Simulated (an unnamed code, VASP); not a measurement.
**Two plane-wave programs on HfO2**

Contents of INCAR:

```
SYSTEM = HfO2
PREC = Accurate ; ENCUT = 520
EDIFF = 1E-7 ; ISMEAR = 0
SIGMA = 0.05 ; LREAL = .False.
LASPH = .True. ; NELM = 100
ALGO = Normal ; ISIF = 2
LWAVE = .False. ; LCHARG = .False.
GGA = PE ; NBANDS = 31
```

File KPOINTS:

```
Automatic mesh
0
Gamma
  8 8 6
  0 0 0
```

File POSCAR:

```
HfO2
1.0
    3.3703986986      0.0000000000      0.0000000000
    0.0000000000      3.3703986986      0.0000000000
    0.0000000000      0.0000000000      4.8991398514
Hf O
2 4
Direct
    0.5000000000      0.5000000000      0.5000000000
    0.0000000000      0.0000000000      0.0000000000
    0.0000000000      0.5000000000      0.6972078800
    0.5000000000      0.0000000000      0.8027921200
    0.5000000000      0.0000000000      0.3027921200
    0.0000000000      0.5000000000      0.1972078800
```

Input for the unnamed code:

```yaml
crystal:
  lattice:
    - [3.3703986986, 0.0, 0.0]
    - [0.0, 3.3703986986, 0.0]
    - [0.0, 0.0, 4.8991398514]
  atoms:
    - { symbol: Hf, position: [0.5, 0.5, 0.5] }
    - { symbol: Hf, position: [0.0, 0.0, 0.0] }
    - { symbol: O, position: [0.0, 0.5, 0.69720788] }
    - { symbol: O, position: [0.5, 0.0, 0.80279212] }
    - { symbol: O, position: [0.5, 0.0, 0.30279212] }
    - { symbol: O, position: [0.0, 0.5, 0.19720788] }
basis:
  ecutwfc: 420
  fft_grid_basis: typed
kpoints:
  mp_grid: { grid: [8, 8, 6] }
hamiltonian:
  xc: pbe
scf:
  occupations: { method: gaussian, width: 0.05 }
output:
  forces: true
  stress: true
  eigenvalues: true
  bader: true
  write_density: true
  volumetric_format: npy
  elf: true
```

Alike in both runs: task single point; functional PBE; k mesh 8 × 8 × 6; occupations gaussian, width 0.05 eV; no spin polarisation.

|  | VASP | unnamed code |
| --- | --- | --- |
| version | VASP 6.6.1 | unnamed code |
| potentials or method | VASP PAW PBE potentials, release 64 (Hf_pv, O) | scalar-relativistic, plane waves, PAW |
| plane-wave cutoff (eV) | 520 | 420 |
| valence electrons in the cell | 44 | 76 |

VASP gave:

| Property | Result |
| --- | --- |
| gap on the k mesh at the Fermi level (eV) | 5.18 |
| rms of the force components (eV/Å) | 0.597 |

**Question.** What did the unnamed code give for the same quantities?

**Answer.** gap on the k mesh at the Fermi level (eV): 5.20; rms of the force components (eV/Å): 0.595.

Atom by atom the forces differ by 0.002 eV/Å (rms over components). The functional is the same, so the differences come from potentials, cutoffs and numerics. VASP's potentials hold 44 valence electrons a cell and the unnamed code's 76, so a difference there can come from the potentials and not from the codes.

Neither program's run includes spin-orbit coupling.

Cost of the runs:

- unnamed code: 20 s of wall time on 2 threads of an Arm Neoverse V2, started by `dft run input.yaml --threads 2 --pin off --max-ram 4096MiB --backend cpu --events-out ev --progress --plain --runs-dir out`.

Each run was timed once on a shared host, so it is rough. A run may also have computed things that aren't shown. The unnamed code was a development build. These times show the scale of the cost.
